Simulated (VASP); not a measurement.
# CoSi (WC type) (P-6m2) in VASP: a series of runs

CoSi (WC type) is run at these levels: PBE; tasks: single point.

All numbers are computed with VASP 6.6.1; they aren't measurements. Logs are shortened: lines on timing, memory, paths and dates and some standing lists are left out, and cuts for length are marked.

## Step 1: The cell of the first run

The structure is hexagonal, space group P-6m2 (No. 187). The conventional cell has a = 2.291 Å, b = 2.291 Å, c = 3.248 Å, α = 90.00°, β = 90.00°, γ = 120.00°. Within 2.8 Å of Co (site symmetry -6m2) lie 6 Si at 2.09 Å and 6 Co at 2.29 Å. Si (site symmetry -6m2) has 6 Co at 2.09 Å and 6 Si at 2.29 Å within 2.8 Å.

## Step 2: Single point, PBE

Contents of INCAR:

```
SYSTEM = CoSi
PREC = Accurate
ENCUT = 520
EDIFF = 1E-6
ISMEAR = -1
SIGMA = 0.05
LREAL = .FALSE.
LASPH = .TRUE.
NELM = 100
ALGO = Normal
ISIF = 2
LWAVE = .FALSE.
LCHARG = .TRUE.
GGA = PE
LELF = .TRUE.
LVHAR = .TRUE.
NBANDS = 14
```

Contents of KPOINTS:

```
regular mesh
0
G
  17 17 15
  0 0 0
```

Contents of POSCAR:

```
CoSi
1.0
    2.2912414368      0.0000000000      0.0000000000
   -1.1456207184      1.9842732905      0.0000000000
    0.0000000000      0.0000000000      3.2479779539
Co Si
1 1
Direct
    0.0000000000      0.0000000000      0.0000000000
    0.3333333333      0.6666666667      0.5000000000
```

Potentials or basis: VASP PAW PBE potentials, release 64 (Co, Si).

On the command line:

```sh
$ cat potpaw_PBE.64/Co/POTCAR potpaw_PBE.64/Si/POTCAR > POTCAR
$ mpirun -np 1 vasp_std > vasp.out
```

OUTCAR:

```text
SYSTEM = CoSi
   PREC = Accurate
   ENCUT = 520
   EDIFF = 1E-6
   ISMEAR = -1
   LREAL = .FALSE.
   LASPH = .TRUE.
   NELM = 100
   ISIF = 2
   GGA = PE

 ion  position               nearest neighbor table
   1  0.000  0.000  0.000-   2 2.09   2 2.09   2 2.09   2 2.09   2 2.09   2 2.09   2 3.10   2 3.10
                             2 3.10   2 3.10   2 3.10   2 3.10
   2  0.333  0.667  0.500-   1 2.09   1 2.09   1 2.09   1 2.09   1 2.09   1 2.09   1 3.10   1 3.10
                             1 3.10   1 3.10   1 3.10   1 3.10

  LATTYP: Found a hexagonal cell.
 ALAT       =     2.2912414368
 C/A-ratio  =     1.4175625064

  Lattice vectors:

 A1 = (   2.2912414368,   0.0000000000,   0.0000000000)
 A2 = (  -1.1456207184,   1.9842732905,   0.0000000000)
 A3 = (   0.0000000000,   0.0000000000,   3.2479779539)

Analysis of symmetry for initial positions (statically):
=====================================================================
 Subroutine PRICEL returns:
 Original cell was already a primitive cell.

 Routine SETGRP: Setting up the symmetry group for a
 hexagonal supercell.

 Subroutine GETGRP returns: Found 12 space group operations
 (whereof 12 operations were pure point group operations)
 out of a pool of 24 trial point group operations.

The static configuration has the point symmetry D_3h.

Analysis of symmetry for dynamics (positions and initial velocities):
=====================================================================
 Subroutine PRICEL returns:
 Original cell was already a primitive cell.

 Routine SETGRP: Setting up the symmetry group for a
 hexagonal supercell.

 Subroutine GETGRP returns: Found 12 space group operations
 (whereof 12 operations were pure point group operations)
 out of a pool of 24 trial point group operations.

The dynamic configuration has the point symmetry D_3h.

 Subroutine INISYM returns: Found 12 space group operations
 (whereof 12 operations are pure point group operations),
 and found     1 'primitive' translations

----------------------------------------------------------------------------------------

                                     Primitive cell

  volume of cell :      14.7668

  direct lattice vectors                    reciprocal lattice vectors
     2.291241437  0.000000000  0.000000000     0.436444621  0.251981419  0.000000000
    -1.145620718  1.984273291  0.000000000     0.000000000  0.503962839  0.000000000
     0.000000000  0.000000000  3.247977954     0.000000000  0.000000000  0.307883863

  length of vectors
     2.291241437  2.291241437  3.247977954     0.503962839  0.503962839  0.307883863

  position of ions in fractional coordinates (direct lattice)
     0.000000000  0.000000000  0.000000000
     0.333333333  0.666666667  0.500000000

  ion indices of the primitive-cell ions
   primitive index   ion index
                 1           1
                 2           2

----------------------------------------------------------------------------------------

 KPOINTS: regular mesh

Automatic generation of k-mesh.
 Grid dimensions read from file:
 generate k-points for:   17   17   15

 Generating k-lattice:

  Cartesian coordinates                     Fractional coordinates (reciprocal lattice)
     0.025673213  0.014822436  0.000000000     0.058823529  0.000000000  0.000000000
     0.000000000  0.029644873  0.000000000     0.000000000  0.058823529  0.000000000
     0.000000000  0.000000000  0.020525591     0.000000000  0.000000000  0.066666667

  Length of vectors
     0.029644873  0.029644873  0.020525591

  Shift w.r.t. Gamma in fractional coordinates (k-lattice)
     0.000000000  0.000000000  0.000000000

 Subroutine IBZKPT returns following result:
 ===========================================

 Found    264 irreducible k-points:

 Following reciprocal coordinates:
            Coordinates               Weight
  0.000000  0.000000  0.000000      1.000000
  0.058824 -0.000000  0.000000      6.000000
  0.117647  0.000000  0.000000      6.000000
  0.176471  0.000000  0.000000      6.000000
  0.235294  0.000000  0.000000      6.000000
  0.294118  0.000000  0.000000      6.000000
[... 16 lines left out ...]
  0.411765  0.117647  0.000000     12.000000
  0.176471  0.176471  0.000000      6.000000
 [... further k-points ...]
   k-points           NKPTS =    264   k-points in BZ     NKDIM =    264   number of bands    NBANDS=     14
   number of dos      NEDOS =    301   number of ions     NIONS =      2
   total plane-waves  NPLWV =   7776
   dimension x,y,z NGX =    18 NGY =   18 NGZ =   24
   dimension x,y,z NGXF=    36 NGYF=   36 NGZF=   48
   ions per type =               1   1
   NGX,Y,Z   is equivalent  to a cutoff of  13.06, 13.06, 12.28 a.u.
   NGXF,Y,Z  is equivalent  to a cutoff of  26.12, 26.12, 24.57 a.u.
 SYSTEM =  CoSi
   PREC   = accura    normal or accurate (medium, high low for compatibility)
   ISTART =      0    job   : 0-new  1-cont  2-samecut
   ICHARG =      2    charge: 1-file 2-atom 10-const
   ISPIN  =      1    spin polarized calculation?
   LNONCOLLINEAR =      F non collinear calculations
   LSORBIT =      F    spin-orbit coupling
   LASPH  =      T    aspherical Exc in radial PAW
   ENCUT  =  520.0 eV  38.22 Ry    6.18 a.u.   4.26  4.26  6.04*2*pi/ulx,y,z
   NELM   =    100;   NELMIN=  2; NELMDL= -5     # of ELM steps
   EDIFF  = 0.1E-05   stopping-criterion for ELM
   LREAL  =      F    real-space projection
   EDIFFG = 0.1E-04   stopping-criterion for IOM
   NSW    =      0    number of steps for IOM
   IBRION =     -1    ionic relax: 0-MD 1-quasi-New 2-CG
   NFREE  =      0    steps in history (QN), initial steepest desc. (CG)
   ISIF   =      2    stress and relaxation
   ISYM   =      2    0-nonsym 1-usesym 2-fastsym
   POTIM  = 0.5000    time-step for ionic-motion
   TEBEG  =    0.0;   TEEND  =   0.0 temperature during run
   PSTRESS=    0.0 pullay stress
   NELECT =      13.0000    total number of electrons
   NUPDOWN=      -1.0000    fix difference up-down
   EMIN   =  10.00;   EMAX   =-10.00  energy-range for DOS
   EFERMI =   0.00;   METHOD = LEGACY
   ISMEAR =    -1;   SIGMA  =   0.05  broadening in eV -4-tet -1-fermi 0-gaus
   EFERMI_NEDOS =   21; number of points for ismear=-14 and -15
   IALGO  =     38    algorithm
   IMIX   =      4    mixing-type and parameters
     AMIX     =   0.40;   BMIX     =  1.00
     AMIX_MAG =   1.60;   BMIX_MAG =  1.00
  volume/ion in A,a.u.               =       7.38        49.83
  Fermi-wavevector in a.u.,A,eV,Ry     =   1.569016  2.965011 33.494991  2.461812
  Thomas-Fermi vector in A             =   2.670962
   LORBIT       =      0    0 simple, 1 ext, 2 COOP (PROOUT), +10 PAW based schemes
   GGA     = PE    functional components
   LHFCALC =     F    Hartree Fock is set to
   AEXX    =    0.0000 exact exchange contribution
   IVDW    =     0    specifies the selected vdW correction
   LEPSILON=     F    determine dielectric tensor
   LRPA    =     F    only Hartree local field effects (RPA)
 non-spin polarized calculation
  energy-cutoff  :      520.00
  volume of cell :       14.77
 maximum number of plane-waves:       427
 NGX is ok and might be reduce to    18
   NGX =  9   NGY =  9   NGZ = 13

 number of electron      13.0000002 magnetization

 Free energy of the ion-electron system (eV)
  ---------------------------------------------------
  ext. energy  EPLUGINS =         0.00000000
  ---------------------------------------------------
  free energy    TOTEN  =        -9.72729359 eV

  energy without entropy =       -9.71791970  energy(sigma->0) =       -9.72260665

 E-fermi :  19.6453     XC(G=0): -14.9644

 val. band max:       19.6206012303   @ k =   0.3529   0.1176   0.2000
 cond. band min:      19.6456947334   @ k =   0.4118   0.1176   0.2667
 fundamental gap:      0.0250935031
 Fermi energy:        19.6453405633

 k-point     1 :       0.0000    0.0000    0.0000
  band No.  band energies     occupation
      1       1.4743      2.00000
      2      12.4389      2.00000
      3      14.6923      2.00000
      4      16.5255      2.00000
      5      16.5255      2.00000
      6      17.9293      2.00000
      7      17.9293      2.00000
      8      23.7272      0.00000
      9      33.3559      0.00000
     10      33.3559      0.00000
     11      36.9451      0.00000
     12      36.9451      0.00000
     13      38.3849      0.00000
     14      42.4917      0.00000

 k-point     2 :       0.0588   -0.0000    0.0000
  band No.  band energies     occupation
      1       1.6045      2.00000
      2      12.5390      2.00000
      3      14.5623      2.00000
      4      16.4205      2.00000
      5      16.6136      2.00000
      6      17.8979      2.00000
      7      18.1340      2.00000
      8      23.7461      0.00000
      9      31.9822      0.00000
     10      32.7872      0.00000
     11      36.4695      0.00000
     12      37.6920      0.00000
     13      39.6613      0.00000
     14      41.5472      0.00000

 k-point     3 :       0.1176    0.0000    0.0000
  band No.  band energies     occupation
      1       1.9921      2.00000
      2      12.8180      2.00000
      3      14.2519      2.00000
      4      16.1305      2.00000
      5      16.8713      2.00000
      6      17.8084      2.00000
      7      18.6667      2.00000
      8      23.7882      0.00000
      9      29.4894      0.00000
     10      31.7086      0.00000
     11      35.7183      0.00000
     12      39.2997      0.00000
     13      39.5980      0.00000
     14      41.3936      0.00000
[... 324 lines left out ...]
 k-point    23 :       0.4118    0.1176    0.0000
  band No.  band energies     occupation
      1       8.8792      2.00000
      2      11.4300      2.00000
      3      12.9911      2.00000
      4      13.5854      2.00000
      5      16.4527      2.00000
      6      19.3666      1.99244
      7      21.0489      0.00000
      8      23.7718      0.00000
      9      24.1718      0.00000
     10      27.9613      0.00000
     11      29.7703      0.00000
     12      33.8988      0.00000
     13      36.6288      0.00000
     14      38.1748      0.00000

 k-point    24 :       0.1765    0.1765    0.0000
  band No.  band energies     occupation
      1       4.8287      2.00000
      2      13.3295      2.00000
      3      13.9037      2.00000
      4      14.6767      2.00000
      5      16.9110      2.00000
      6      18.3880      2.00000
      7      21.6636      0.00000
      8      22.5994      0.00000
      9      24.0906      0.00000
     10      27.0212      0.00000
     11      33.9645      0.00000
     12      37.4238      0.00000
     13      38.5791      0.00000
     14      39.2923      0.00000

 [... further k-points ...]
[... 5 lines left out ...]
  --------------------------------------------------------------------------------------
  -------------------------------------------------------------------------------------
  Total       19.4096832     19.4096832     19.6125247      0.0000000      0.0000000      0.0000000
  in kB     2105.9284695   2105.9284695   2127.9365378      0.0000000      0.0000000      0.0000000
  external PRESSURE =    2113.2644923 kB  Pullay stress =       0.0000000 kB

 VOLUME and BASIS-vectors are now :
 -----------------------------------------------------------------------------
  energy-cutoff  :      520.00
  volume of cell :       14.77
      direct lattice vectors                 reciprocal lattice vectors
     2.291241437  0.000000000  0.000000000     0.436444621  0.251981419  0.000000000
    -1.145620718  1.984273291  0.000000000     0.000000000  0.503962839  0.000000000
     0.000000000  0.000000000  3.247977954     0.000000000  0.000000000  0.307883863

 POSITION                                       TOTAL-FORCE (eV/Angst)
 -----------------------------------------------------------------------------------
      0.00000      0.00000      0.00000         0.000000     -0.000000      0.000000
     -0.00000      1.32285      1.62399        -0.000000      0.000000      0.000000
 -----------------------------------------------------------------------------------
    total drift:                                0.000000     -0.000000      0.000000

  FREE ENERGIE OF THE ION-ELECTRON SYSTEM (eV)
  ---------------------------------------------------
  free  energy   TOTEN  =        -9.7272935929 eV

  energy  without entropy=       -9.7179196972  energy(sigma->0) =       -9.72260665
```

Run time: 64 s. Hardware: 1 thread of Intel Xeon 8259CL, shared host; peak memory 0.17 GiB.

What came out:

```yaml
Free_energy: -9.7273 eV
Pressure: 211.3 GPa
Band_gap_on_the_k_mesh: zero (an odd number of electrons rules out a gap without spin polarisation)
```

Caveat: the cell stands under pressure; the run has no spin polarisation. Spin polarisation is off, so any magnetic state and its effect on volume and gap are missing.

(Part 1 of 2 ends here.)
